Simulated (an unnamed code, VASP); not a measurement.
## Two plane-wave programs on TiO2

```
CELL_PARAMETERS angstrom
-1.89210 1.89210 4.75730
1.89210 -1.89210 4.75730
1.89210 1.89210 -4.75730
ATOMIC_POSITIONS crystal
Ti 0.00000 0.00000 0.00000
Ti 0.75000 0.25000 0.50000
O 0.20879 0.20879 0.00000
O 0.95879 0.45879 0.50000
O 0.54121 0.04121 0.50000
O 0.79121 0.79121 0.00000
```

Alike in both runs: functional PBE; k mesh 10 × 10 × 10; occupations gaussian, width 0.02 eV; no spin polarisation.

The unnamed code relaxed the structure, and its values are those at the end. VASP's run is a single point on that final structure, the one shown.

|  | VASP | unnamed code |
| --- | --- | --- |
| version | VASP 6.6.1 | unnamed code |
| potentials or method | VASP PAW PBE potentials, release 64 (Ti_sv, O) | scalar-relativistic, plane waves, PAW |
| plane-wave cutoff (eV) | 600 | 420 |
| valence electrons in the cell | 48 | 48 |

The unnamed code gave:

```
gap on the k mesh at the Fermi level (eV) : 2.11
least direct gap on the mesh (eV)         : 2.46
pressure (GPa)                            : 4.8
rms of the force components (eV/Å)        : 0.001
```

**Question.** Which values does VASP return?

**Answer.** gap on the k mesh at the Fermi level (eV): 2.09; least direct gap on the mesh (eV): 2.44; pressure (GPa): 5.3; rms of the force components (eV/Å): 0.010.

With one functional, cell and mesh, what is left measures potentials, basis and numerics. The unnamed code's warnings: stress scf threshold loose.

Time and hardware:

|  | unnamed code | VASP |
| --- | --- | --- |
| wall time | 54 s | not given |
| run on | 1 thread | 1 core |
| processor | Arm Neoverse V1 | virtual AMD Turin |
| launch command | `dft run input.yaml --threads 1 --pin off --max-ram 3072MiB --backend cpu --events-out ev --progress --plain --runs-dir out` | `mpirun -np 1 vasp_std > vasp.out` |

Each time is that of a single run on a shared host, so it is rough. The unnamed code's time covers its whole relaxation, of 4 steps. The unnamed code was a development build. These times show the scale of the cost.
